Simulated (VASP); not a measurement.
# SnO (P4/nmm) in VASP: single point with PBE

Aim: the single point of SnO with PBE.

Program: VASP 6.6.1. These are calculated values, not measurements. Logs are shortened: lines on timing, memory, paths and dates and some standing lists are left out, and cuts for length are marked.

## (1) The cell of the first run

It takes space group P4/nmm (No. 129, tetragonal). The conventional cell has a = 3.799 Å, b = 3.799 Å, c = 4.841 Å, α = 90.00°, β = 90.00°, γ = 90.00°. Within 2.9 Å of Sn (site symmetry 4mm) lie 4 O at 2.22 Å. Within 2.9 Å of O (site symmetry -4m2) lie 4 Sn at 2.22 Å and 4 O at 2.69 Å.

## (2) Single point, PBE

INCAR

```
SYSTEM = SnO
  PREC = Accurate
  ENCUT = 600
  EDIFF = 1E-6
  ISMEAR = 0
  SIGMA = 0.01
  LREAL = .False.
  LASPH = .True.
  NELM = 120
  ALGO = Normal
  ISIF = 2
  LWAVE = .False.
  LCHARG = .True.
  GGA = PE
  LELF = .True.
  LVHAR = .True.
  NBANDS = 28
  GGA_COMPAT = .False.
```

KPOINTS

```
Automatic mesh
0
Gamma
  5 5 4
  0 0 0.5
```

POSCAR

```
SnO
1.0
    3.7986000000      0.0000000000      0.0000000000
    0.0000000000      3.7986000000      0.0000000000
    0.0000000000      0.0000000000      4.8408000000
Sn O
2 2
Direct
    0.5000000000      0.0000000000      0.2369000000
    0.0000000000      0.5000000000      0.7631000000
    0.0000000000      0.0000000000      0.0000000000
    0.5000000000      0.5000000000      0.0000000000
```

Potentials or basis: VASP PAW PBE potentials, release 64 (Sn_d, O).

Started as:

```
$ cat potpaw_PBE.64/Sn_d/POTCAR potpaw_PBE.64/O/POTCAR > POTCAR
$ mpirun -np 1 vasp_std > vasp.out
```

OUTCAR:

```text
SYSTEM = SnO
   PREC = Accurate
   ENCUT = 600
   EDIFF = 1E-6
   ISMEAR = 0
   LREAL = .False.
   LASPH = .True.
   NELM = 120
   ISIF = 2
   GGA = PE

 ion  position               nearest neighbor table
   1  0.500  0.000  0.237-   3 2.22   4 2.22   4 2.22   3 2.22   2 3.53   2 3.53   2 3.53   2 3.53
                             2 3.70   2 3.70   2 3.70   2 3.70
   2  0.000  0.500  0.763-   3 2.22   4 2.22   3 2.22   4 2.22   1 3.53   1 3.53   1 3.53   1 3.53
                             1 3.70   1 3.70   1 3.70   1 3.70
   3  0.000  0.000  0.000-   1 2.22   2 2.22   2 2.22   1 2.22
   4  0.500  0.500  0.000-   1 2.22   2 2.22   1 2.22   2 2.22

  LATTYP: Found a simple tetragonal cell.
 ALAT       =     3.7986000000
 C/A-ratio  =     1.2743642395

  Lattice vectors:

 A1 = (   3.7986000000,   0.0000000000,   0.0000000000)
 A2 = (   0.0000000000,   3.7986000000,   0.0000000000)
 A3 = (   0.0000000000,   0.0000000000,   4.8408000000)

Analysis of symmetry for initial positions (statically):
=====================================================================
 Subroutine PRICEL returns:
 Original cell was already a primitive cell.

 Routine SETGRP: Setting up the symmetry group for a
 simple tetragonal supercell.

 Subroutine GETGRP returns: Found 16 space group operations
 (whereof  8 operations were pure point group operations)
 out of a pool of 16 trial point group operations.

The static configuration has the point symmetry D_2d.
 The point group associated with its full space group is D_4h.

Analysis of symmetry for dynamics (positions and initial velocities):
=====================================================================
 Subroutine PRICEL returns:
 Original cell was already a primitive cell.

 Routine SETGRP: Setting up the symmetry group for a
 simple tetragonal supercell.

 Subroutine GETGRP returns: Found 16 space group operations
 (whereof  8 operations were pure point group operations)
 out of a pool of 16 trial point group operations.

The dynamic configuration has the point symmetry D_2d.
 The point group associated with its full space group is D_4h.

 Subroutine INISYM returns: Found 16 space group operations
 (whereof  8 operations are pure point group operations),
 and found     1 'primitive' translations

----------------------------------------------------------------------------------------

                                     Primitive cell

  volume of cell :      69.8497

  direct lattice vectors                    reciprocal lattice vectors
     3.798600000  0.000000000  0.000000000     0.263254883  0.000000000  0.000000000
     0.000000000  3.798600000  0.000000000     0.000000000  0.263254883  0.000000000
     0.000000000  0.000000000  4.840800000     0.000000000  0.000000000  0.206577425

  length of vectors
     3.798600000  3.798600000  4.840800000     0.263254883  0.263254883  0.206577425

  position of ions in fractional coordinates (direct lattice)
     0.500000000  0.000000000  0.236900000
     0.000000000  0.500000000  0.763100000
     0.000000000  0.000000000  0.000000000
     0.500000000  0.500000000  0.000000000

  ion indices of the primitive-cell ions
   primitive index   ion index
                 1           1
                 2           2
                 3           3
                 4           4

----------------------------------------------------------------------------------------

 KPOINTS: Automatic mesh

Automatic generation of k-mesh.
 Grid dimensions read from file:
 generate k-points for:    5    5    4

 Generating k-lattice:

  Cartesian coordinates                     Fractional coordinates (reciprocal lattice)
     0.052650977  0.000000000  0.000000000     0.200000000  0.000000000  0.000000000
     0.000000000  0.052650977  0.000000000     0.000000000  0.200000000  0.000000000
     0.000000000  0.000000000  0.051644356     0.000000000  0.000000000  0.250000000

  Length of vectors
     0.052650977  0.052650977  0.051644356

  Shift w.r.t. Gamma in fractional coordinates (k-lattice)
     0.000000000  0.000000000  0.500000000

 Subroutine IBZKPT returns following result:
 ===========================================

 Found     12 irreducible k-points:

 Following reciprocal coordinates:
            Coordinates               Weight
  0.000000  0.000000  0.125000      2.000000
  0.200000  0.000000  0.125000      8.000000
  0.400000  0.000000  0.125000      8.000000
  0.200000  0.200000  0.125000      8.000000
  0.400000  0.200000  0.125000     16.000000
  0.400000  0.400000  0.125000      8.000000
  0.000000  0.000000  0.375000      2.000000
  0.200000  0.000000  0.375000      8.000000
  0.400000  0.000000  0.375000      8.000000
  0.200000  0.200000  0.375000      8.000000
  0.400000  0.200000  0.375000     16.000000
  0.400000  0.400000  0.375000      8.000000
   k-points           NKPTS =     12   k-points in BZ     NKDIM =     12   number of bands    NBANDS=     28
   number of dos      NEDOS =    301   number of ions     NIONS =      4
   total plane-waves  NPLWV =  36000
   dimension x,y,z NGX =    30 NGY =   30 NGZ =   40
   dimension x,y,z NGXF=    60 NGYF=   60 NGZF=   80
   ions per type =               2   2
   NGX,Y,Z   is equivalent  to a cutoff of  13.13, 13.13, 13.74 a.u.
   NGXF,Y,Z  is equivalent  to a cutoff of  26.26, 26.26, 27.47 a.u.
 SYSTEM =  SnO
   PREC   = accura    normal or accurate (medium, high low for compatibility)
   ISTART =      0    job   : 0-new  1-cont  2-samecut
   ICHARG =      2    charge: 1-file 2-atom 10-const
   ISPIN  =      1    spin polarized calculation?
   LNONCOLLINEAR =      F non collinear calculations
   LSORBIT =      F    spin-orbit coupling
   LASPH  =      T    aspherical Exc in radial PAW
   ENCUT  =  600.0 eV  44.10 Ry    6.64 a.u.   7.59  7.59  9.67*2*pi/ulx,y,z
   NELM   =    120;   NELMIN=  2; NELMDL= -5     # of ELM steps
   EDIFF  = 0.1E-05   stopping-criterion for ELM
   LREAL  =      F    real-space projection
   EDIFFG = 0.1E-04   stopping-criterion for IOM
   NSW    =      0    number of steps for IOM
   IBRION =     -1    ionic relax: 0-MD 1-quasi-New 2-CG
   NFREE  =      0    steps in history (QN), initial steepest desc. (CG)
   ISIF   =      2    stress and relaxation
   ISYM   =      2    0-nonsym 1-usesym 2-fastsym
   POTIM  = 0.5000    time-step for ionic-motion
   TEBEG  =    0.0;   TEEND  =   0.0 temperature during run
   PSTRESS=    0.0 pullay stress
   NELECT =      40.0000    total number of electrons
   NUPDOWN=      -1.0000    fix difference up-down
   EMIN   =  10.00;   EMAX   =-10.00  energy-range for DOS
   EFERMI =   0.00;   METHOD = LEGACY
   ISMEAR =     0;   SIGMA  =   0.01  broadening in eV -4-tet -1-fermi 0-gaus
   EFERMI_NEDOS =   21; number of points for ismear=-14 and -15
   IALGO  =     38    algorithm
   IMIX   =      4    mixing-type and parameters
     AMIX     =   0.40;   BMIX     =  1.00
     AMIX_MAG =   1.60;   BMIX_MAG =  1.00
  volume/ion in A,a.u.               =      17.46       117.84
  Fermi-wavevector in a.u.,A,eV,Ry     =   1.359482  2.569048 25.146163  1.848191
  Thomas-Fermi vector in A             =   2.486226
   LORBIT       =      0    0 simple, 1 ext, 2 COOP (PROOUT), +10 PAW based schemes
   GGA     = PE    functional components
   LHFCALC =     F    Hartree Fock is set to
   AEXX    =    0.0000 exact exchange contribution
   IVDW    =     0    specifies the selected vdW correction
   LEPSILON=     F    determine dielectric tensor
   LRPA    =     F    only Hartree local field effects (RPA)
 non-spin polarized calculation
 Gauss-broadening in eV      SIGMA  =   0.01
  energy-cutoff  :      600.00
  volume of cell :       69.85
 maximum number of plane-waves:      2349
 NGX is ok and might be reduce to    30

 number of electron      40.0000023 magnetization

 Free energy of the ion-electron system (eV)
  ---------------------------------------------------
  ext. energy  EPLUGINS =         0.00000000
  ---------------------------------------------------
  free energy    TOTEN  =       -22.66230472 eV

  energy without entropy =      -22.66230472  energy(sigma->0) =      -22.66230472

 E-fermi :   7.2181     XC(G=0): -10.2660

 val. band max:        7.1170018637   @ k =   0.0000   0.0000   0.1250
 cond. band min:       7.9399144686   @ k =   0.4000   0.4000   0.1250
 fundamental gap:      0.8229126050
 Fermi energy:         7.2181147185

 k-point     1 :       0.0000    0.0000    0.1250
  band No.  band energies     occupation
      1     -14.8239      2.00000
      2     -14.3692      2.00000
      3     -14.3652      2.00000
      4     -14.3652      2.00000
      5     -14.3203      2.00000
      6     -14.3122      2.00000
[... 20 lines left out ...]
     27      13.9334      0.00000
     28      14.5277      0.00000

 k-point     2 :       0.2000    0.0000    0.1250
  band No.  band energies     occupation
      1     -14.8035      2.00000
      2     -14.4273      2.00000
      3     -14.3598      2.00000
      4     -14.3555      2.00000
      5     -14.3384      2.00000
      6     -14.3228      2.00000
[... 20 lines left out ...]
     27      14.4808      0.00000
     28      16.8214      0.00000

 k-point     3 :       0.4000    0.0000    0.1250
  band No.  band energies     occupation
      1     -14.7447      2.00000
      2     -14.6232      2.00000
      3     -14.3484      2.00000
      4     -14.3372      2.00000
      5     -14.3334      2.00000
      6     -14.3252      2.00000
[... 20 lines left out ...]
     27      15.3082      0.00000
     28      16.8913      0.00000

 k-point     4 :       0.2000    0.2000    0.1250
  band No.  band energies     occupation
      1     -14.7908      2.00000
      2     -14.5109      2.00000
      3     -14.3666      2.00000
      4     -14.3451      2.00000
      5     -14.3390      2.00000
      6     -14.3199      2.00000
[... 206 lines left out ...]
     27      16.3939      0.00000
     28      17.3895      0.00000

 k-point    11 :       0.4000    0.2000    0.3750
  band No.  band energies     occupation
      1     -14.7502      2.00000
      2     -14.6645      2.00000
      3     -14.3540      2.00000
      4     -14.3471      2.00000
      5     -14.3225      2.00000
      6     -14.3168      2.00000
[... 20 lines left out ...]
     27      16.5261      0.00000
     28      17.0089      0.00000

 k-point    12 :       0.4000    0.4000    0.3750
  band No.  band energies     occupation
      1     -14.7504      2.00000
      2     -14.7208      2.00000
      3     -14.3389      2.00000
      4     -14.3304      2.00000
      5     -14.3129      2.00000
      6     -14.3082      2.00000
[... 20 lines left out ...]
     27      16.5451      0.00000
     28      16.7965      0.00000

------------------------ aborting loop because EDIFF is reached ----------------------------------------

  FORCE on cell =-STRESS in cart. coord.  units (eV):
  Direction    XX          YY          ZZ          XY          YZ          ZX
  --------------------------------------------------------------------------------------
  -------------------------------------------------------------------------------------
  Total        2.3691178      2.3691178      1.8634810      0.0000000      0.0000000      0.0000000
  in kB       54.3416680     54.3416680     42.7436180      0.0000000      0.0000000      0.0000000
  external PRESSURE =      50.4756513 kB  Pullay stress =       0.0000000 kB

 VOLUME and BASIS-vectors are now :
 -----------------------------------------------------------------------------
  energy-cutoff  :      600.00
  volume of cell :       69.85
      direct lattice vectors                 reciprocal lattice vectors
     3.798600000  0.000000000  0.000000000     0.263254883  0.000000000  0.000000000
     0.000000000  3.798600000  0.000000000     0.000000000  0.263254883  0.000000000
     0.000000000  0.000000000  4.840800000     0.000000000  0.000000000  0.206577425

 POSITION                                       TOTAL-FORCE (eV/Angst)
 -----------------------------------------------------------------------------------
      1.89930      0.00000      1.14679         0.000000      0.000000      0.577516
      0.00000      1.89930      3.69401        -0.000000      0.000000     -0.577516
      0.00000      0.00000      0.00000         0.000000      0.000000      0.000000
      1.89930      1.89930      0.00000        -0.000000     -0.000000      0.000000
 -----------------------------------------------------------------------------------
    total drift:                                0.000000      0.000000      0.000000

  FREE ENERGIE OF THE ION-ELECTRON SYSTEM (eV)
  ---------------------------------------------------
  free  energy   TOTEN  =       -22.6623047174 eV

  energy  without entropy=      -22.6623047174  energy(sigma->0) =      -22.66230472
```

It took 28 s on 1 thread of Intel Xeon 8481C, shared host; peak memory 0.19 GiB.

Results:

```
Free energy            : -22.6623 eV
Pressure               : 5.0 GPa
Largest force          : 0.578 eV/Å
Band gap on the k mesh : 0.82 eV (least direct gap 2.02 eV)
```

Forces on the atoms (eV/Å):
```
Sn   0.000  0.000  0.578
Sn   0.000  0.000 -0.578
O    0.000  0.000  0.000
O    0.000  0.000  0.000
```

Levels at points of the mesh, in eV from the valence-band top:
```tsv
k point	band 18	band 19	band 20	band 21	band 22	band 23
(0.00, 0.00, 0.12)	-3.13	-3.13	0.00	2.02	4.33	4.33
```

Caveat: the cell stands under pressure; spin-orbit coupling is left out, which moves the levels of the heavy elements; a shifted mesh leaves out Γ, where band edges can lie.
